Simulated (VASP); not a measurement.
# SnC3 (P-4m2) in VASP: settings compared

Aim: see how the results for SnC3 move with the level of theory and the settings. Levels: PBEsol, PBE. Tasks: single point.

All numbers are computed with VASP 6.6.1; they aren't measurements. Logs are shortened: lines on timing, memory, paths and dates and some standing lists are left out, and cuts for length are marked.

### Step 1. The cell of the first run

Symmetry: P-4m2, No. 115, tetragonal system. The conventional cell has a = 2.979 Å, b = 2.979 Å, c = 4.644 Å, α = 90.00°, β = 90.00°, γ = 90.00°. Within 2.3 Å of C (site symmetry 2mm) lie 2 C at 1.71 Å and 2 Sn at 2.11 Å. Within 2.3 Å of C (site symmetry -4m2) lie 4 C at 1.71 Å. Within 2.8 Å of Sn (site symmetry -4m2) lie 4 C at 2.11 Å.

### Step 2. Single point, PBEsol

File INCAR:

```
SYSTEM = SnC3
ALGO = Normal
EDIFF = 1E-6
ENCUT = 600
GGA = PS
GGA_COMPAT = .False.
ISIF = 2
ISMEAR = 0
LASPH = .True.
LCHARG = .False.
LREAL = .False.
LWAVE = .False.
NBANDS = 21
NELM = 120
PREC = Accurate
SIGMA = 0.01
```

File KPOINTS:

```
k-points
0
Gamma
  6 6 4
  0 0 0
```

File POSCAR:

```
SnC3
1.0
    2.9788882413      0.0000000000      0.0000000000
    0.0000000000      2.9788882413      0.0000000000
    0.0000000000      0.0000000000      4.6435166726
C Sn
3 1
Direct
    0.5000000000      0.0000000000      0.8203632751
    0.5000000000      0.5000000000      0.0000000000
    0.0000000000      0.5000000000      0.1796367249
    0.0000000000      0.0000000000      0.5000000000
```

Potentials or basis: VASP PAW PBE potentials, release 64 (C, Sn_d).

On the command line:

```bash
$ cat potpaw_PBE.64/C/POTCAR potpaw_PBE.64/Sn_d/POTCAR > POTCAR
$ mpirun -np 1 vasp_std > vasp.out
```

OUTCAR:

```text
SYSTEM = SnC3
   EDIFF = 1E-6
   ENCUT = 600
   GGA = PS
   ISIF = 2
   ISMEAR = 0
   LASPH = .True.
   LREAL = .False.
   NELM = 120
   PREC = Accurate

 ion  position               nearest neighbor table
   1  0.500  0.000  0.820-   2 1.71   2 1.71   4 2.11   4 2.11
   2  0.500  0.500  0.000-   1 1.71   3 1.71   1 1.71   3 1.71
   3  0.000  0.500  0.180-   2 1.71   2 1.71   4 2.11   4 2.11
   4  0.000  0.000  0.500-   1 2.11   3 2.11   3 2.11   1 2.11

  LATTYP: Found a simple tetragonal cell.
 ALAT       =     2.9788882413
 C/A-ratio  =     1.5588086214

  Lattice vectors:

 A1 = (   2.9788882413,   0.0000000000,   0.0000000000)
 A2 = (   0.0000000000,   2.9788882413,   0.0000000000)
 A3 = (   0.0000000000,   0.0000000000,   4.6435166726)

Analysis of symmetry for initial positions (statically):
=====================================================================
 Subroutine PRICEL returns:
 Original cell was already a primitive cell.

 Routine SETGRP: Setting up the symmetry group for a
 simple tetragonal supercell.

 Subroutine GETGRP returns: Found  8 space group operations
 (whereof  8 operations were pure point group operations)
 out of a pool of 16 trial point group operations.

The static configuration has the point symmetry D_2d.

Analysis of symmetry for dynamics (positions and initial velocities):
=====================================================================
 Subroutine PRICEL returns:
 Original cell was already a primitive cell.

 Routine SETGRP: Setting up the symmetry group for a
 simple tetragonal supercell.

 Subroutine GETGRP returns: Found  8 space group operations
 (whereof  8 operations were pure point group operations)
 out of a pool of 16 trial point group operations.

The dynamic configuration has the point symmetry D_2d.

 Subroutine INISYM returns: Found  8 space group operations
 (whereof  8 operations are pure point group operations),
 and found     1 'primitive' translations

----------------------------------------------------------------------------------------

                                     Primitive cell

  volume of cell :      41.2055

  direct lattice vectors                    reciprocal lattice vectors
     2.978888241  0.000000000  0.000000000     0.335695709  0.000000000  0.000000000
     0.000000000  2.978888241  0.000000000     0.000000000  0.335695709  0.000000000
     0.000000000  0.000000000  4.643516673     0.000000000  0.000000000  0.215354024

  length of vectors
     2.978888241  2.978888241  4.643516673     0.335695709  0.335695709  0.215354024

  position of ions in fractional coordinates (direct lattice)
     0.500000000  0.000000000  0.820363275
     0.500000000  0.500000000  0.000000000
     0.000000000  0.500000000  0.179636725
     0.000000000  0.000000000  0.500000000

  ion indices of the primitive-cell ions
   primitive index   ion index
                 1           1
                 2           2
                 3           3
                 4           4

----------------------------------------------------------------------------------------

 KPOINTS: k-points

Automatic generation of k-mesh.
 Grid dimensions read from file:
 generate k-points for:    6    6    4

 Generating k-lattice:

  Cartesian coordinates                     Fractional coordinates (reciprocal lattice)
     0.055949285  0.000000000  0.000000000     0.166666667  0.000000000  0.000000000
     0.000000000  0.055949285  0.000000000     0.000000000  0.166666667  0.000000000
     0.000000000  0.000000000  0.053838506     0.000000000  0.000000000  0.250000000

  Length of vectors
     0.055949285  0.055949285  0.053838506

  Shift w.r.t. Gamma in fractional coordinates (k-lattice)
     0.000000000  0.000000000  0.000000000

 Subroutine IBZKPT returns following result:
 ===========================================

 Found     30 irreducible k-points:

 Following reciprocal coordinates:
            Coordinates               Weight
  0.000000  0.000000  0.000000      1.000000
  0.166667  0.000000  0.000000      4.000000
  0.333333  0.000000  0.000000      4.000000
  0.500000  0.000000  0.000000      2.000000
  0.166667  0.166667  0.000000      4.000000
  0.333333  0.166667  0.000000      8.000000
[... 16 lines left out ...]
  0.333333  0.000000  0.500000      4.000000
  0.500000  0.000000  0.500000      2.000000
 [... further k-points ...]
   k-points           NKPTS =     30   k-points in BZ     NKDIM =     30   number of bands    NBANDS=     21
   number of dos      NEDOS =    301   number of ions     NIONS =      4
   total plane-waves  NPLWV =  23040
   dimension x,y,z NGX =    24 NGY =   24 NGZ =   40
   dimension x,y,z NGXF=    48 NGYF=   48 NGZF=   80
   ions per type =               3   1
   NGX,Y,Z   is equivalent  to a cutoff of  13.39, 13.39, 14.32 a.u.
   NGXF,Y,Z  is equivalent  to a cutoff of  26.79, 26.79, 28.64 a.u.
 SYSTEM =  SnC3
   PREC   = accura    normal or accurate (medium, high low for compatibility)
   ISTART =      0    job   : 0-new  1-cont  2-samecut
   ICHARG =      2    charge: 1-file 2-atom 10-const
   ISPIN  =      1    spin polarized calculation?
   LNONCOLLINEAR =      F non collinear calculations
   LSORBIT =      F    spin-orbit coupling
   LASPH  =      T    aspherical Exc in radial PAW
   ENCUT  =  600.0 eV  44.10 Ry    6.64 a.u.   5.95  5.95  9.27*2*pi/ulx,y,z
   NELM   =    120;   NELMIN=  2; NELMDL= -5     # of ELM steps
   EDIFF  = 0.1E-05   stopping-criterion for ELM
   LREAL  =      F    real-space projection
   EDIFFG = 0.1E-04   stopping-criterion for IOM
   NSW    =      0    number of steps for IOM
   IBRION =     -1    ionic relax: 0-MD 1-quasi-New 2-CG
   NFREE  =      0    steps in history (QN), initial steepest desc. (CG)
   ISIF   =      2    stress and relaxation
   ISYM   =      2    0-nonsym 1-usesym 2-fastsym
   POTIM  = 0.5000    time-step for ionic-motion
   TEBEG  =    0.0;   TEEND  =   0.0 temperature during run
   PSTRESS=    0.0 pullay stress
   NELECT =      26.0000    total number of electrons
   NUPDOWN=      -1.0000    fix difference up-down
   EMIN   =  10.00;   EMAX   =-10.00  energy-range for DOS
   EFERMI =   0.00;   METHOD = LEGACY
   ISMEAR =     0;   SIGMA  =   0.01  broadening in eV -4-tet -1-fermi 0-gaus
   EFERMI_NEDOS =   21; number of points for ismear=-14 and -15
   IALGO  =     38    algorithm
   IMIX   =      4    mixing-type and parameters
     AMIX     =   0.40;   BMIX     =  1.00
     AMIX_MAG =   1.60;   BMIX_MAG =  1.00
  volume/ion in A,a.u.               =      10.30        69.52
  Fermi-wavevector in a.u.,A,eV,Ry     =   1.404152  2.653463 26.825831  1.971643
  Thomas-Fermi vector in A             =   2.526742
   LORBIT       =      0    0 simple, 1 ext, 2 COOP (PROOUT), +10 PAW based schemes
   GGA     = PS    functional components
   LHFCALC =     F    Hartree Fock is set to
   AEXX    =    0.0000 exact exchange contribution
   IVDW    =     0    specifies the selected vdW correction
   LEPSILON=     F    determine dielectric tensor
   LRPA    =     F    only Hartree local field effects (RPA)
 non-spin polarized calculation
 Gauss-broadening in eV      SIGMA  =   0.01
  energy-cutoff  :      600.00
  volume of cell :       41.21
 maximum number of plane-waves:      1400
 NGX is ok and might be reduce to    24

 number of electron      25.9999995 magnetization

 Free energy of the ion-electron system (eV)
  ---------------------------------------------------
  ext. energy  EPLUGINS =         0.00000000
  ---------------------------------------------------
  free energy    TOTEN  =       -27.37617755 eV

  energy without entropy =      -27.37617755  energy(sigma->0) =      -27.37617755

 E-fermi :  10.4087     XC(G=0): -12.1293

 val. band max:       10.3575718689   @ k =   0.0000   0.0000   0.0000
 cond. band min:      10.6779517683   @ k =   0.5000   0.0000   0.5000
 fundamental gap:      0.3203798994
 Fermi energy:        10.4087263743

 k-point     1 :       0.0000    0.0000    0.0000
  band No.  band energies     occupation
      1     -12.4131      2.00000
      2     -11.8492      2.00000
      3     -11.7477      2.00000
      4     -11.7394      2.00000
      5     -11.7394      2.00000
      6      -7.9359      2.00000
[... 13 lines left out ...]
     20      21.2916      0.00000
     21      21.3028      0.00000

 k-point     2 :       0.1667    0.0000    0.0000
  band No.  band energies     occupation
      1     -12.3327      2.00000
      2     -11.8209      2.00000
      3     -11.8030      2.00000
      4     -11.7859      2.00000
      5     -11.7339      2.00000
      6      -7.5549      2.00000
[... 13 lines left out ...]
     20      20.4417      0.00000
     21      20.8829      0.00000

 k-point     3 :       0.3333    0.0000    0.0000
  band No.  band energies     occupation
      1     -12.1986      2.00000
      2     -11.9686      2.00000
      3     -11.8611      2.00000
      4     -11.7230      2.00000
      5     -11.6929      2.00000
      6      -6.4724      2.00000
[... 13 lines left out ...]
     20      20.2876      0.00000
     21      20.5343      0.00000
[... 457 lines left out ...]
 k-point    23 :       0.3333    0.0000    0.5000
  band No.  band energies     occupation
      1     -12.2012      2.00000
      2     -11.9913      2.00000
      3     -11.8606      2.00000
      4     -11.7257      2.00000
      5     -11.6726      2.00000
      6      -5.8366      2.00000
[... 13 lines left out ...]
     20      19.4593      0.00000
     21      19.6240      0.00000

 k-point    24 :       0.5000    0.0000    0.5000
  band No.  band energies     occupation
      1     -12.1404      2.00000
      2     -12.0762      2.00000
      3     -11.8976      2.00000
      4     -11.7198      2.00000
      5     -11.6017      2.00000
      6      -4.9229      2.00000
[... 13 lines left out ...]
     20      19.7674      0.00000
     21      20.0568      0.00000

 [... further k-points ...]

------------------------ aborting loop because EDIFF is reached ----------------------------------------

  FORCE on cell =-STRESS in cart. coord.  units (eV):
  Direction    XX          YY          ZZ          XY          YZ          ZX
  --------------------------------------------------------------------------------------
  -------------------------------------------------------------------------------------
  Total       -0.8208271     -0.8208271     -0.7513471      0.0000000      0.0000000      0.0000000
  in kB      -31.9158794    -31.9158794    -29.2143180      0.0000000      0.0000000      0.0000000
  external PRESSURE =     -31.0153589 kB  Pullay stress =       0.0000000 kB

 VOLUME and BASIS-vectors are now :
 -----------------------------------------------------------------------------
  energy-cutoff  :      600.00
  volume of cell :       41.21
      direct lattice vectors                 reciprocal lattice vectors
     2.978888241  0.000000000  0.000000000     0.335695709  0.000000000  0.000000000
     0.000000000  2.978888241  0.000000000     0.000000000  0.335695709  0.000000000
     0.000000000  0.000000000  4.643516673     0.000000000  0.000000000  0.215354024

 POSITION                                       TOTAL-FORCE (eV/Angst)
 -----------------------------------------------------------------------------------
      1.48944      0.00000      3.80937        -0.000000     -0.000000      0.313728
      1.48944      1.48944      0.00000        -0.000000      0.000000      0.000000
      0.00000      1.48944      0.83415         0.000000     -0.000000     -0.313728
      0.00000      0.00000      2.32176        -0.000000     -0.000000      0.000000
 -----------------------------------------------------------------------------------
    total drift:                                0.000000     -0.000000     -0.000000

  FREE ENERGIE OF THE ION-ELECTRON SYSTEM (eV)
  ---------------------------------------------------
  free  energy   TOTEN  =       -27.3761775481 eV

  energy  without entropy=      -27.3761775481  energy(sigma->0) =      -27.37617755
```

It took 46 s on 1 thread of Intel Xeon 8481C, shared host; peak memory 0.17 GiB.

What came out:

| Quantity | Value |
| --- | --- |
| Free energy | -27.3762 eV |
| Pressure | -3.1 GPa |
| Largest force | 0.314 eV/Å |
| Band gap on the k mesh | 0.32 eV (least direct gap 0.56 eV) |

Forces in eV/Å, atoms in the order of the input:
```
C    0.000  0.000  0.314
C    0.000  0.000  0.000
C    0.000  0.000 -0.314
Sn   0.000  0.000  0.000
```

Levels at points of the mesh, in eV from the valence-band top:
```tsv
k point	band 10	band 11	band 12	band 13	band 14	band 15	band 16	band 17
(0.00, 0.00, 0.00)	-6.26	-1.62	0.00	0.00	0.56	0.97	2.64	4.74
(0.50, 0.00, 0.00)	-6.87	-6.52	-5.20	-0.73	1.90	3.13	4.05	6.07
(0.50, 0.50, 0.00)	-6.76	-5.58	-5.58	-3.66	0.58	0.58	1.96	2.21
(0.00, 0.00, 0.50)	-5.95	-5.59	-1.18	-1.18	0.50	1.79	4.03	4.87
(0.50, 0.00, 0.50)	-5.20	-3.47	-2.88	-0.55	0.32	2.32	2.78	5.82
(0.50, 0.50, 0.50)	-6.74	-6.74	-6.68	-6.25	3.60	3.60	4.75	5.90
```

Caveat: the cell stands under tension; the PAW data sets were made with another functional, which shifts forces and pressure a little; spin-orbit coupling is left out, which moves the levels of the heavy elements.

### Step 3. Single point, PBE, non-collinear spin, zero start, spin-orbit coupling

File INCAR:

```
SYSTEM = SnC3
PREC = Accurate
ENCUT = 600
EDIFF = 1E-6
ISMEAR = -1
SIGMA = 0.02
LREAL = .False.
LASPH = .True.
NELM = 200
ALGO = Normal
ISIF = 2
LWAVE = .False.
LCHARG = .False.
MAGMOM = 0 0 0 0 0 0 0 0 0 0 0 0
LORBIT = 11
LSORBIT = .True.
GGA_COMPAT = .False.
LORBMOM = .True.
GGA = PE
NBANDS = 40
```

File KPOINTS:

```
Automatic mesh
0
Gamma
  6 6 4
  0 0 0
```

POSCAR is that of step 2.

Potentials or basis: VASP PAW PBE potentials, release 64 (C, Sn_d).

On the command line:

```bash
$ cat potpaw_PBE.64/C/POTCAR potpaw_PBE.64/Sn_d/POTCAR > POTCAR
$ mpirun -np 1 vasp_ncl > vasp.out
```

It took 4.3 min on 1 thread of Intel Xeon 8481C, shared host; peak memory 0.31 GiB.

The run converged. Its results:

```
Free energy                                           : -25.3576 eV
Pressure                                              : 2.5 GPa
Largest force                                         : 0.325 eV/Å
Net moment                                            : 0.00 μB per cell
Valence electrons inside the program's atomic spheres : C 2.36, 2.21 (each value once); Sn 12.89
```

Forces in eV/Å, atoms in the order of the input:
```
C    0.000  0.000  0.325
C    0.000  0.000  0.000
C    0.000  0.000 -0.325
Sn   0.000  0.000  0.000
```

Stress tensor (GPa, compression positive):
```
2.23 0.00 0.00
0.00 2.23 0.00
0.00 0.00 2.90
```

Moments on the atoms (μB; x, y, z):
```
C   0.00 0.00 0.00
C   0.00 0.00 0.00
C   0.00 0.00 0.00
Sn  0.00 0.00 0.00
```
